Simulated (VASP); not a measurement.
Here is a VASP 6.6.1 calculation.

The input INCAR:

```
SYSTEM = Si
ALGO = Normal ; DIPOL = 0.5 0.5 0.317
EDIFF = 1E-7 ; EDIFFG = -0.025
ENCUT = 450 ; GGA = PE
GGA_COMPAT = .FALSE. ; IBRION = 2
IDIPOL = 3 ; ISIF = 2
ISMEAR = 0 ; ISPIN = 2
IVDW = 12 ; KPAR = 4
LASPH = .TRUE. ; LCHARG = .FALSE.
LDIPOL = .TRUE. ; LORBIT = 11
LREAL = .FALSE. ; LWAVE = .FALSE.
MAGMOM = 0 0 2 ; NELM = 200
NELMDL = -8 ; NELMIN = 4
NSW = 36 ; PREC = Accurate
SIGMA = 0.1
```

File KPOINTS:

```
k-points
0
G
  9 9 1
  0 0 0
```

The input POSCAR:

```
Si
1.0
    3.8475254730      0.0000000000      0.0000000000
   -1.9237627365      3.3320548013      0.0000000000
    0.0000000000      0.0000000000     15.9707979128
Si
3
Selective dynamics
Direct
    0.3333333333      0.6666666667      0.2799357889  F F F
    0.6666666667      0.3333333333      0.2504571169  F F F
    0.3333333333      0.8333333333      0.4202384046  F F T
```

Potentials or basis: VASP PAW PBE potentials, release 64 (Si).

Launch:

```console
$ cat potpaw_PBE.64/Si/POTCAR > POTCAR
$ mpirun -np 4 vasp_std > vasp.out
```

**Question.** What does it give for the dispersion energy per atom?

**Answer.** -0.240 eV.

**Question.** Predict the net moment.

**Answer.** 0.00 μB per cell.

**Question.** Predict the band gap on the k mesh.

**Answer.** Zero (filled and empty bands overlap).

Final structure:
```
CELL_PARAMETERS angstrom
3.84753 0.00000 0.00000
-1.92376 3.33205 0.00000
0.00000 0.00000 15.97080
ATOMIC_POSITIONS crystal
Si 0.33333 0.66667 0.27994
Si 0.66667 0.33333 0.25046
Si 0.33333 0.83333 0.42024
```

Caveat: the relaxation stopped at its first step, so nothing moved.

Timing: the PBE+D3(BJ) relaxation behind this (3 atoms in its input) needed 2.1 min (wall time) on 4 MPI ranks of Intel Xeon Platinum 8259CL (Skylake/Cascade Lake). The host was shared, so the time is rough.
